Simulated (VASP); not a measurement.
# La (Im-3m) in VASP: a series of runs

The runs below take La through single point, with RPBE.

All numbers are computed with VASP 6.6.1; they aren't measurements. Logs are shortened: lines on timing, memory, paths and dates and some standing lists are left out, and cuts for length are marked.

### Step 1. The cell of the first run

It takes space group Im-3m (No. 229, cubic). The conventional cell has a = 4.188 Å, b = 4.188 Å, c = 4.188 Å, α = 90.00°, β = 90.00°, γ = 90.00°. La (site symmetry m-3m) has 14 La at 3.63 to 4.19 Å within 4.8 Å.

This isn't the form of La at room conditions, which is double hcp.

### Step 2. Single point, RPBE (36.73 Å³/atom)

INCAR

```
SYSTEM = La
ALGO = Normal
EDIFF = 1E-6
ENCUT = 520
GGA = RP
ISIF = 2
ISMEAR = -1
LASPH = .TRUE.
LCHARG = .FALSE.
LREAL = .FALSE.
LWAVE = .FALSE.
NBANDS = 12
NELM = 60
PREC = Accurate
SIGMA = 0.1
```

KPOINTS

```
k-points
0
G
  12 12 12
  0 0 0
```

POSCAR

```
La
1.0
   -2.0940314908      2.0940314908      2.0940314908
    2.0940314908     -2.0940314908      2.0940314908
    2.0940314908      2.0940314908     -2.0940314908
La
1
Direct
    0.0000000000      0.0000000000      0.0000000000
```

Potentials or basis: VASP PAW PBE potentials, release 64 (La).

Launch:

```bash
> cat potpaw_PBE.64/La/POTCAR > POTCAR
> mpirun -np 1 vasp_std > vasp.out
```

OUTCAR:

```text
SYSTEM = La
   EDIFF = 1E-6
   ENCUT = 520
   GGA = RP
   ISIF = 2
   ISMEAR = -1
   LASPH = .TRUE.
   LREAL = .FALSE.
   NELM = 60
   PREC = Accurate

 ion  position               nearest neighbor table
   1  0.000  0.000  0.000-

  LATTYP: Found a body centered cubic cell.
 ALAT       =     4.1880629816

  Lattice vectors:

 A1 = (  -2.0940314908,   2.0940314908,   2.0940314908)
 A2 = (   2.0940314908,  -2.0940314908,   2.0940314908)
 A3 = (   2.0940314908,   2.0940314908,  -2.0940314908)

Analysis of symmetry for initial positions (statically):
=====================================================================
 Subroutine PRICEL returns:
 Original cell was already a primitive cell.

 Routine SETGRP: Setting up the symmetry group for a
 body centered cubic supercell.

 Subroutine GETGRP returns: Found 48 space group operations
 (whereof 48 operations were pure point group operations)
 out of a pool of 48 trial point group operations.

The static configuration has the point symmetry O_h .

Analysis of symmetry for dynamics (positions and initial velocities):
=====================================================================
 Subroutine PRICEL returns:
 Original cell was already a primitive cell.

 Routine SETGRP: Setting up the symmetry group for a
 body centered cubic supercell.

 Subroutine GETGRP returns: Found 48 space group operations
 (whereof 48 operations were pure point group operations)
 out of a pool of 48 trial point group operations.

The dynamic configuration has the point symmetry O_h .

 Subroutine INISYM returns: Found 48 space group operations
 (whereof 48 operations are pure point group operations),
 and found     1 'primitive' translations

----------------------------------------------------------------------------------------

                                     Primitive cell

  volume of cell :      36.7290

  direct lattice vectors                    reciprocal lattice vectors
    -2.094031491  2.094031491  2.094031491     0.000000000  0.238773869  0.238773869
     2.094031491 -2.094031491  2.094031491     0.238773869  0.000000000  0.238773869
     2.094031491  2.094031491 -2.094031491     0.238773869  0.238773869  0.000000000

  length of vectors
     3.626968935  3.626968935  3.626968935     0.337677243  0.337677243  0.337677243

  position of ions in fractional coordinates (direct lattice)
     0.000000000  0.000000000  0.000000000

  ion indices of the primitive-cell ions
   primitive index   ion index
                 1           1

----------------------------------------------------------------------------------------

 KPOINTS: k-points

Automatic generation of k-mesh.
 Grid dimensions read from file:
 generate k-points for:   12   12   12

 Generating k-lattice:

  Cartesian coordinates                     Fractional coordinates (reciprocal lattice)
     0.000000000  0.019897822  0.019897822     0.083333333  0.000000000  0.000000000
     0.019897822  0.000000000  0.019897822     0.000000000  0.083333333  0.000000000
     0.019897822  0.019897822  0.000000000     0.000000000  0.000000000  0.083333333

  Length of vectors
     0.028139770  0.028139770  0.028139770

  Shift w.r.t. Gamma in fractional coordinates (k-lattice)
     0.000000000  0.000000000  0.000000000

 Subroutine IBZKPT returns following result:
 ===========================================

 Found     72 irreducible k-points:

 Following reciprocal coordinates:
            Coordinates               Weight
  0.000000  0.000000  0.000000      1.000000
  0.083333  0.000000  0.000000     12.000000
  0.166667  0.000000  0.000000     12.000000
  0.250000  0.000000  0.000000     12.000000
  0.333333  0.000000  0.000000     12.000000
  0.416667  0.000000  0.000000     12.000000
[... 16 lines left out ...]
  0.333333  0.083333  0.083333     24.000000
  0.416667  0.083333  0.083333     12.000000
 [... further k-points ...]
   k-points           NKPTS =     72   k-points in BZ     NKDIM =     72   number of bands    NBANDS=     12
   number of dos      NEDOS =    301   number of ions     NIONS =      1
   total plane-waves  NPLWV =  21952
   dimension x,y,z NGX =    28 NGY =   28 NGZ =   28
   dimension x,y,z NGXF=    56 NGYF=   56 NGZF=   56
   ions per type =               1
   NGX,Y,Z   is equivalent  to a cutoff of  12.83, 12.83, 12.83 a.u.
   NGXF,Y,Z  is equivalent  to a cutoff of  25.67, 25.67, 25.67 a.u.
 SYSTEM =  La
   PREC   = accura    normal or accurate (medium, high low for compatibility)
   ISTART =      0    job   : 0-new  1-cont  2-samecut
   ICHARG =      2    charge: 1-file 2-atom 10-const
   ISPIN  =      1    spin polarized calculation?
   LNONCOLLINEAR =      F non collinear calculations
   LSORBIT =      F    spin-orbit coupling
   LASPH  =      T    aspherical Exc in radial PAW
   ENCUT  =  520.0 eV  38.22 Ry    6.18 a.u.   6.74  6.74  6.74*2*pi/ulx,y,z
   NELM   =     60;   NELMIN=  2; NELMDL= -5     # of ELM steps
   EDIFF  = 0.1E-05   stopping-criterion for ELM
   LREAL  =      F    real-space projection
   EDIFFG = 0.1E-04   stopping-criterion for IOM
   NSW    =      0    number of steps for IOM
   IBRION =     -1    ionic relax: 0-MD 1-quasi-New 2-CG
   NFREE  =      0    steps in history (QN), initial steepest desc. (CG)
   ISIF   =      2    stress and relaxation
   ISYM   =      2    0-nonsym 1-usesym 2-fastsym
   POTIM  = 0.5000    time-step for ionic-motion
   TEBEG  =    0.0;   TEEND  =   0.0 temperature during run
   PSTRESS=    0.0 pullay stress
   NELECT =      11.0000    total number of electrons
   NUPDOWN=      -1.0000    fix difference up-down
   EMIN   =  10.00;   EMAX   =-10.00  energy-range for DOS
   EFERMI =   0.00;   METHOD = LEGACY
   ISMEAR =    -1;   SIGMA  =   0.10  broadening in eV -4-tet -1-fermi 0-gaus
   EFERMI_NEDOS =   21; number of points for ismear=-14 and -15
   IALGO  =     38    algorithm
   IMIX   =      4    mixing-type and parameters
     AMIX     =   0.40;   BMIX     =  1.00
     AMIX_MAG =   1.60;   BMIX_MAG =  1.00
  volume/ion in A,a.u.               =      36.73       247.86
  Fermi-wavevector in a.u.,A,eV,Ry     =   1.095307  2.069830 16.322874  1.199697
  Thomas-Fermi vector in A             =   2.231628
   LORBIT       =      0    0 simple, 1 ext, 2 COOP (PROOUT), +10 PAW based schemes
   GGA     = RP    functional components
   LHFCALC =     F    Hartree Fock is set to
   AEXX    =    0.0000 exact exchange contribution
   IVDW    =     0    specifies the selected vdW correction
   LEPSILON=     F    determine dielectric tensor
   LRPA    =     F    only Hartree local field effects (RPA)
 non-spin polarized calculation
  energy-cutoff  :      520.00
  volume of cell :       36.73
 maximum number of plane-waves:      1006
   NGX = 13   NGY = 13   NGZ = 13

 number of electron      11.0000002 magnetization

 Free energy of the ion-electron system (eV)
  ---------------------------------------------------
  ext. energy  EPLUGINS =         0.00000000
  ---------------------------------------------------
  free energy    TOTEN  =        -4.45163488 eV

  energy without entropy =       -4.36676195  energy(sigma->0) =       -4.40919842

 E-fermi :   8.0585     XC(G=0):  -9.5224

 val. band max:        8.0551380617   @ k =   0.5000   0.5000   0.0833
 cond. band min:       8.0619265529   @ k =   0.2500   0.1667   0.0000
 fundamental gap:      0.0067884912
 Fermi energy:         8.0584566490

 k-point     1 :       0.0000    0.0000    0.0000
  band No.  band energies     occupation
      1     -24.8299      2.00000
      2      -7.8117      2.00000
      3      -7.8117      2.00000
      4      -7.8117      2.00000
      5       4.8978      2.00000
      6       9.5722      0.00000
      7       9.5722      0.00000
      8       9.5722      0.00000
      9       9.5821      0.00000
     10       9.5821      0.00000
     11       9.5821      0.00000
     12      10.3378      0.00000

 k-point     2 :       0.0833    0.0000    0.0000
  band No.  band energies     occupation
      1     -24.8158      2.00000
      2      -7.9191      2.00000
      3      -7.8429      2.00000
      4      -7.8131      2.00000
      5       5.1187      2.00000
      6       9.2235      0.00002
      7       9.2275      0.00002
      8       9.5735      0.00000
      9       9.6493      0.00000
     10       9.8350      0.00000
     11       9.8395      0.00000
     12      10.3155      0.00000

 k-point     3 :       0.1667    0.0000    0.0000
  band No.  band energies     occupation
      1     -24.7769      2.00000
      2      -8.2006      2.00000
      3      -7.9267      2.00000
      4      -7.8169      2.00000
      5       5.6868      2.00000
      6       8.8309      0.00088
      7       8.8316      0.00088
      8       9.5566      0.00000
      9       9.7794      0.00000
     10       9.9692      0.00000
     11      10.0120      0.00000
     12      10.2725      0.00000

 k-point     4 :       0.2500    0.0000    0.0000
  band No.  band energies     occupation
      1     -24.7231      2.00000
      2      -8.5614      2.00000
      3      -8.0379      2.00000
      4      -7.8221      2.00000
      5       6.2706      2.00000
      6       8.4487      0.03960
      7       8.6774      0.00409
      8       9.5496      0.00000
      9       9.8628      0.00000
     10      10.0051      0.00000
     11      10.1163      0.00000
     12      10.2514      0.00000

 k-point     5 :       0.3333    0.0000    0.0000
  band No.  band energies     occupation
      1     -24.6683      2.00000
      2      -8.8998      2.00000
      3      -8.1457      2.00000
      4      -7.8276      2.00000
      5       6.4247      2.00000
      6       8.1373      0.62485
      7       9.0913      0.00007
      8       9.5600      0.00000
      9       9.9082      0.00000
     10      10.0413      0.00000
     11      10.1755      0.00000
     12      10.2612      0.00000
[... 228 lines left out ...]
      1     -24.7064      2.00000
      2      -8.6572      2.00000
      3      -8.0181      2.00000
      4      -7.9032      2.00000
      5       6.6596      2.00000
      6       8.2647      0.22561
      7       8.3360      0.11736
      8       9.7270      0.00000
      9       9.9573      0.00000
     10      10.0095      0.00000
     11      10.0338      0.00000
     12      10.3291      0.00000

 k-point    22 :       0.2500    0.0833    0.0833
  band No.  band energies     occupation
      1     -24.6576      2.00000
      2      -8.9054      2.00000
      3      -8.1691      2.00000
      4      -7.9177      2.00000
      5       6.8809      1.99998
      6       8.0420      1.08213
      7       8.7240      0.00257
      8       9.7238      0.00000
      9       9.9567      0.00000
     10      10.0582      0.00000
     11      10.1058      0.00000
     12      10.3275      0.00000

 k-point    23 :       0.3333    0.0833    0.0833
  band No.  band energies     occupation
      1     -24.6214      2.00000
      2      -9.0736      2.00000
      3      -8.2852      2.00000
      4      -7.9285      2.00000
      5       6.7661      2.00000
      6       7.9058      1.64291
      7       9.4025      0.00000
      8       9.7219      0.00000
      9       9.9446      0.00000
     10      10.1333      0.00000
     11      10.1719      0.00000
     12      10.2953      0.00000

 k-point    24 :       0.4167    0.0833    0.0833
  band No.  band energies     occupation
      1     -24.6081      2.00000
      2      -9.1330      2.00000
      3      -8.3283      2.00000
      4      -7.9324      2.00000
      5       6.6990      2.00000
      6       7.8600      1.75827
      7       9.6421      0.00000
      8       9.7221      0.00000
      9       9.9374      0.00000
     10      10.1861      0.00000
     11      10.2054      0.00000
     12      10.2756      0.00000

 [... further k-points ...]

------------------------ aborting loop because EDIFF is reached ----------------------------------------

  FORCE on cell =-STRESS in cart. coord.  units (eV):
  Direction    XX          YY          ZZ          XY          YZ          ZX
  --------------------------------------------------------------------------------------
  -------------------------------------------------------------------------------------
  Total        0.5272734      0.5272734      0.5272734     -0.0000000      0.0000000     -0.0000000
  in kB       23.0004775     23.0004775     23.0004775     -0.0000000      0.0000000     -0.0000000
  external PRESSURE =      23.0004775 kB  Pullay stress =       0.0000000 kB

 VOLUME and BASIS-vectors are now :
 -----------------------------------------------------------------------------
  energy-cutoff  :      520.00
  volume of cell :       36.73
      direct lattice vectors                 reciprocal lattice vectors
    -2.094031491  2.094031491  2.094031491     0.000000000  0.238773869  0.238773869
     2.094031491 -2.094031491  2.094031491     0.238773869  0.000000000  0.238773869
     2.094031491  2.094031491 -2.094031491     0.238773869  0.238773869  0.000000000

 POSITION                                       TOTAL-FORCE (eV/Angst)
 -----------------------------------------------------------------------------------
      0.00000      0.00000      0.00000         0.000000     -0.000000     -0.000000
 -----------------------------------------------------------------------------------
    total drift:                               -0.000000      0.000000     -0.000000

  FREE ENERGIE OF THE ION-ELECTRON SYSTEM (eV)
  ---------------------------------------------------
  free  energy   TOTEN  =        -4.4516348833 eV

  energy  without entropy=       -4.3667619482  energy(sigma->0) =       -4.40919842
```

It took 76 s on 1 thread of Intel Xeon Platinum 8259CL at 2.50GHz (Skylake/Cascade Lake), shared host; peak memory 0.19 GiB.

Results:

```
Free energy            : -4.4516 eV
Pressure               : 2.3 GPa
Band gap on the k mesh : zero (an odd number of electrons rules out a gap without spin polarisation)
```

Levels at points of the mesh, in eV from the Fermi level:
| k point | band 2 | band 3 | band 4 | band 5 | band 6 | band 7 | band 8 | band 9 | band 10 | band 11 |
| --- | --- | --- | --- | --- | --- | --- | --- | --- | --- | --- |
| (0.00, 0.00, 0.00) | -15.87 | -15.87 | -15.87 | -3.16 | 1.51 | 1.51 | 1.51 | 1.52 | 1.52 | 1.52 |
| (0.50, 0.00, 0.00) | -17.28 | -16.31 | -15.89 | -1.82 | -0.19 | 1.53 | 1.61 | 1.88 | 2.15 | 2.16 |
| (0.50, 0.50, 0.50) | -16.82 | -16.82 | -16.82 | -1.92 | -1.92 | 1.68 | 1.84 | 1.84 | 1.84 | 2.35 |

Caveat: the PAW data sets were made with another functional, which shifts forces and pressure a little; spin-orbit coupling is left out, which moves the levels of the heavy elements.

### Step 3. Single point, RPBE (38.33 Å³/atom)

This run uses another cell than the first one, of 38.33 Å³/atom.

INCAR

```
  PREC = Accurate
  ENCUT = 520
  EDIFF = 1E-6
  ISMEAR = -1
  SIGMA = 0.1
  LREAL = False
  LASPH = True
  NELM = 100
  ALGO = Normal
  ISIF = 2
  LWAVE = False
  LCHARG = False
  GGA = RP
  NBANDS = 12
```

KPOINTS

```
Automatic mesh
0
Gamma
  12 12 12
```

POSCAR

```
La
1.0
   -2.1239502685      2.1239502685      2.1239502685
    2.1239502685     -2.1239502685      2.1239502685
    2.1239502685      2.1239502685     -2.1239502685
La
1
Direct
    0.0000000000      0.0000000000      0.0000000000
```

Potentials or basis: VASP PAW PBE potentials, release 64 (La).

Launch:

```bash
> cat potpaw_PBE.64/La/POTCAR > POTCAR
> mpirun -np 1 vasp_std > vasp.out
```

Run time: 68 s. Hardware: 1 thread of Intel Xeon Platinum 8259CL at 2.50GHz (Skylake/Cascade Lake), shared host; peak memory 0.19 GiB.

Results (log left out):

| Property | Result |
| --- | --- |
| Free energy | -4.4685 eV |
| Pressure | 1.1 GPa |
| Band gap on the k mesh | zero (an odd number of electrons rules out a gap without spin polarisation) |

Levels at points of the mesh, in eV from the Fermi level:
| k point | band 1 | band 2 | band 3 | band 4 | band 5 | band 6 | band 7 | band 8 | band 9 | band 10 |
| --- | --- | --- | --- | --- | --- | --- | --- | --- | --- | --- |
| (0.00, 0.00, 0.00) | -32.96 | -16.02 | -16.02 | -16.02 | -3.20 | 1.46 | 1.46 | 1.46 | 1.47 | 1.47 |
| (0.50, 0.00, 0.00) | -32.78 | -17.26 | -16.41 | -16.04 | -1.76 | -0.16 | 1.46 | 1.51 | 1.77 | 2.02 |
| (0.50, 0.50, 0.50) | -32.65 | -16.86 | -16.86 | -16.86 | -1.81 | -1.81 | 1.59 | 1.74 | 1.74 | 1.74 |

Caveat: the PAW data sets were made with another functional, which shifts forces and pressure a little; spin-orbit coupling is left out, which moves the levels of the heavy elements.

[end of part 1 of 2]

The gap in the log of VASP goes by the Fermi energy; the results here count the filled bands.